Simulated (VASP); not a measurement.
Wanted: the native input for a VASP 6.6.1 run.

| Property | Result |
| --- | --- |
| Task | single point |
| Functional | PBE |
| Dispersion | D3(BJ) |
| Potentials or basis | VASP PAW PBE potentials, release 64 (Ge_d) |
| Cutoff | 520 eV |
| k mesh | 12 × 12 × 1 |
| Occupations | gaussian, width 0.1 eV |
| Spin | no spin polarisation |
| Dipole correction | yes |
| Further INCAR settings | ALGO = Normal; EDIFF = 1e-06; NBANDS = 21 |

The structure of Ge lies in POSCAR:

```
Ge
1.0
    4.0300000000      0.0000000000      0.0000000000
   -2.0150000000      3.4900823773      0.0000000000
    0.0000000000      0.0000000000     28.0000000000
Ge
2
Direct
    0.3333333333      0.6666666667      0.5183214286
    0.6666666667      0.3333333333      0.4816785714
```

These files were run (other wordings do the same):

INCAR

```
SYSTEM = Ge
PREC = Accurate
ENCUT = 520
EDIFF = 1E-6
ISMEAR = 0
SIGMA = 0.1
LREAL = .False.
LASPH = .True.
NELM = 100
ALGO = Normal
ISIF = 2
LWAVE = .False.
LCHARG = .False.
LDIPOL = .True.
IDIPOL = 3
DIPOL = 0.5 0.5 0.500
GGA = PE
IVDW = 12
NBANDS = 21
```

KPOINTS

```
Automatic mesh
0
Gamma
  12 12 1
  0 0 0
```

Potentials or basis: VASP PAW PBE potentials, release 64 (Ge_d).

Run with:

```bash
$ cat potpaw_PBE.64/Ge_d/POTCAR > POTCAR
$ mpirun -np 1 vasp_std > vasp.out
```

It gave:

```yaml
Largest_force: 1.284 eV/Å
Band_gap_on_the_k_mesh: zero (bands 14 and 15 overlap by 0.64 eV)
Dispersion_energy_per_atom: -0.154 eV
```

Run time: 4 min on 1 thread of Intel(R) Xeon(R) Platinum 8259CL CPU @ 2.50GHz (Skylake/Cascade Lake) (shared host), peak memory 0.51 GiB.
